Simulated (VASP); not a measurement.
Ir3Pt: single point with PBE

Ir3Pt:

```xyz
4
Lattice="0.0000 3.1768 3.1768 3.1768 0.0000 3.1768 3.1768 3.1768 0.0000" Properties=species:S:1:pos:R:3 pbc="T T T"
Ir    1.5884    1.5884    1.5884
Ir    4.7653    4.7653    4.7653
Ir    3.1768    3.1768    3.1768
Pt    0.0000    0.0000    0.0000
```

The cell was generated, and may not be a known phase.

```
Program             : VASP 6.6.1
Task                : single point
Functional          : PBE
Potentials or basis : VASP PAW PBE potentials, release 64 (Ir, Pt)
Cutoff              : 500 eV
k mesh              : 6 × 6 × 6
Occupations         : gaussian, width 0.1 eV
Spin                : no spin polarisation
```

- Pressure: -12.6 GPa
- Band gap on the k mesh: zero (an odd number of electrons rules out a gap without spin polarisation)

Levels at points of the mesh, in eV from the Fermi level:
| k point | band 16 | band 17 | band 18 | band 19 | band 20 | band 21 | band 22 | band 23 |
| --- | --- | --- | --- | --- | --- | --- | --- | --- |
| (0.00, 0.00, 0.00) | -0.03 | 0.10 | 0.10 | 1.16 | 1.16 | 1.16 | 4.79 | 5.09 |
| (0.50, 0.00, 0.00) | -0.32 | -0.30 | -0.30 | 0.13 | 0.13 | 0.40 | 0.86 | 6.17 |
| (0.50, 0.50, 0.00) | -0.57 | -0.30 | 0.02 | 0.22 | 0.22 | 0.42 | 0.65 | 1.75 |

Wall time 66 s on 1 thread of Intel Xeon 8481C, with other jobs on the host, peak memory 0.21 GiB.

Caveat: the cell stands under tension; spin-orbit coupling is left out, which moves the levels of the heavy elements.
